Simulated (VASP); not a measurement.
Here is a VASP 6.6.1 calculation.

INCAR

```
SYSTEM = MoSeS
  PREC = Accurate
  ENCUT = 400
  EDIFF = 1E-6
  ISMEAR = 0
  SIGMA = 0.04
  LREAL = .False.
  LASPH = .True.
  NELM = 120
  ALGO = Normal
  ISIF = 2
  LWAVE = .False.
  LCHARG = .False.
  LDIPOL = .True.
  IDIPOL = 3
  DIPOL = 0.5 0.5 0.628
  GGA = PS
  IVDW = 12
  NBANDS = 20
  GGA_COMPAT = .False.
  NELMDL = -8
```

The input KPOINTS:

```
regular mesh
0
Gamma
  12 12 1
  0 0 0
```

File POSCAR:

```
MoSeS
1.0
    3.2249216619      0.0000000000      0.0000000000
   -1.6124608309      2.7928640844      0.0000000000
    0.0000000000      0.0000000000     24.5200000000
S Mo Se
1 1 1
Direct
    0.6666666667      0.3333333333      0.5645608806
    0.3333333333      0.6666666667      0.6260062306
    0.6666666667      0.3333333333      0.6948106158
```

Potentials or basis: VASP PAW PBE potentials, release 64 (S, Mo_sv, Se).

Run with:

```bash
$ cat potpaw_PBE.64/S/POTCAR potpaw_PBE.64/Mo_sv/POTCAR potpaw_PBE.64/Se/POTCAR > POTCAR
$ mpirun -np 1 vasp_std > vasp.out
```

Predict the largest force.

0.132 eV/Å.

What does it give for the dispersion energy per atom?

-0.263 eV.

Forces in eV/Å, atoms in the order of the input:
```
S    0.000  0.000 -0.132
Mo   0.000  0.000  0.088
Se   0.000  0.000  0.044
```

Caveat: the PAW data sets were made with another functional, which shifts forces and pressure a little.

The PBEsol+D3(BJ) single point behind this (3 atoms in its input) took 98 s (wall time) on one MPI rank of Intel Xeon (Emerald Rapids). The host was shared with other jobs.
